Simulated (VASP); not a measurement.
Set up this calculation in VASP 6.6.1, as the native input.

| Property | Result |
| --- | --- |
| Task | single point |
| Functional | PBE |
| Dispersion | D3(BJ) |
| Potentials or basis | VASP PAW PBE potentials, release 64 (Al, N) |
| Cutoff | 520 eV |
| k mesh | 9 × 9 × 1 |
| Occupations | gaussian, width 0.05 eV |
| Spin | no spin polarisation |
| Dipole correction | yes |
| Further INCAR settings | ALGO = Normal; EDIFF = 1e-06; NBANDS = 16; NELMDL = -8 |

The structure of AlN lies in POSCAR:

```
AlN
1.0
    3.1210850460      0.0000000000      0.0000000000
   -1.5605425230      2.7029389372      0.0000000000
    0.0000000000      0.0000000000     17.5000000000
Al N
2 2
Direct
    0.3333333333      0.6666666667      0.2571428571
    0.8333333333      0.6666666667      0.5600000000
    0.6666666667      0.3333333333      0.2571428571
    1.1666666667      0.3333333333      0.5600000000
```

This cell differs from its parent crystal: layers slid over each other.

One way to write it, as run:

INCAR

```
ALGO = Normal
DIPOL = 0.5 0.5 0.409
EDIFF = 1E-6
ENCUT = 520
GGA = PE
GGA_COMPAT = False
IDIPOL = 3
ISIF = 2
ISMEAR = 0
IVDW = 12
LASPH = True
LCHARG = False
LDIPOL = True
LREAL = False
LWAVE = False
NBANDS = 16
NELM = 120
NELMDL = -8
PREC = Accurate
SIGMA = 0.05
```

KPOINTS

```
k-points
0
Gamma
  9 9 1
```

Potentials or basis: VASP PAW PBE potentials, release 64 (Al, N).

Command:

```console
$ cat potpaw_PBE.64/Al/POTCAR potpaw_PBE.64/N/POTCAR > POTCAR
$ mpirun -np 1 vasp_std > vasp.out
```

It gave:

The largest force is 0.034 eV/Å. The band gap on the k mesh is 2.62 eV (least direct gap 3.33 eV). The dispersion energy per atom is -0.105 eV.

Caveat: the cell differs from its parent crystal (layers slid over each other).

It took 81 s on 1 thread of Intel(R) Xeon(R) Platinum 8488C (Sapphire Rapids) (shared host), peak memory 0.28 GiB.
